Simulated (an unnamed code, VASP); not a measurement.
## Two plane-wave programs on Rb

POSCAR

```
Rb
1.0
    0.0000000000      3.5801547364      3.5801547364
    3.5801547364      0.0000000000      3.5801547364
    3.5801547364      3.5801547364      0.0000000000
Rb
1
Direct
    0.0000000000      0.0000000000      0.0000000000
```

File INCAR.step1:

```
SYSTEM = Rb
  ALGO = Normal
  EDIFF = 1E-5
  ENCUT = 550
  GGA = PE
  GGA_COMPAT = .FALSE.
  ISMEAR = -1
  LASPH = .TRUE.
  LCHARG = .FALSE.
  LREAL = .FALSE.
  LWAVE = .TRUE.
  NBANDS = 10
  NELM = 120
  PREC = Accurate
  SIGMA = 0.1
```

File INCAR.step2:

```
SYSTEM = Rb
  ALGO = Normal
  EDIFF = 1E-6
  ENCUT = 550
  GGA_COMPAT = .FALSE.
  ISIF = 2
  ISMEAR = -1
  ISTART = 1
  LASPH = .TRUE.
  LCHARG = .TRUE.
  LELF = .TRUE.
  LMIXTAU = .TRUE.
  LREAL = .FALSE.
  LVHAR = .TRUE.
  LWAVE = .FALSE.
  METAGGA = R2SCAN
  NBANDS = 10
  NELM = 120
  PREC = Accurate
  SIGMA = 0.1
```

The input KPOINTS:

```
k-points
0
G
  9 9 9
  0 0 0
```

Input for the unnamed code:

```yaml
crystal:
  lattice:
    - [0.0, 3.5801547364, 3.5801547364]
    - [3.5801547364, 0.0, 3.5801547364]
    - [3.5801547364, 3.5801547364, 0.0]
  atoms:
    - { symbol: Rb, position: [0.0, 0.0, 0.0] }
hamiltonian:
  xc: r2scan
  pseudopotentials:
    kind: paw
    paw:
      Rb: "pseudopotentials/Rb.paw"
basis:
  ecutwfc: 500
  fft_grid_basis: typed
kpoints:
  mp_grid: { grid: [9, 9, 9], shift: [0, 0, 0] }
magnetization:
  spin_polarized: false
scf:
  occupations: { method: fermi_dirac, width: 0.1 }
  lower_state_search: "off"
output:
  stress: true
```

Alike in both runs: task single point; functional r2SCAN; k mesh 9 × 9 × 9; occupations fermi-dirac, width 0.1 eV; no spin polarisation.

|  | VASP | unnamed code |
| --- | --- | --- |
| version | VASP 6.6.1 | unnamed code |
| potentials or method | VASP PAW PBE potentials, release 64 (Rb_sv) | plane waves (500 eV) with PAW, scalar-relativistic |
| plane-wave cutoff (eV) | 550 | 500 |
| valence electrons in the cell | 9 | 9 |

```tsv
	VASP	unnamed code	unnamed code less VASP
pressure (GPa)	0.1	0.1	-0.01
```

VASP's potentials were made for PBE, not for r2SCAN.

Cost of the runs:

- unnamed code: 8.4 s of wall time on 1 thread of an Intel Xeon Platinum 8259CL (Skylake/Cascade Lake), started by `dft run input.yaml --threads 1 --pin off --max-ram 3584MiB --backend cpu --events-out ev --progress --plain --runs-dir out`.

Each time is that of a single run on a host shared with other jobs, which can slow it. A time includes anything else that the run computed. The unnamed code was a development build. These times show the scale of the cost.
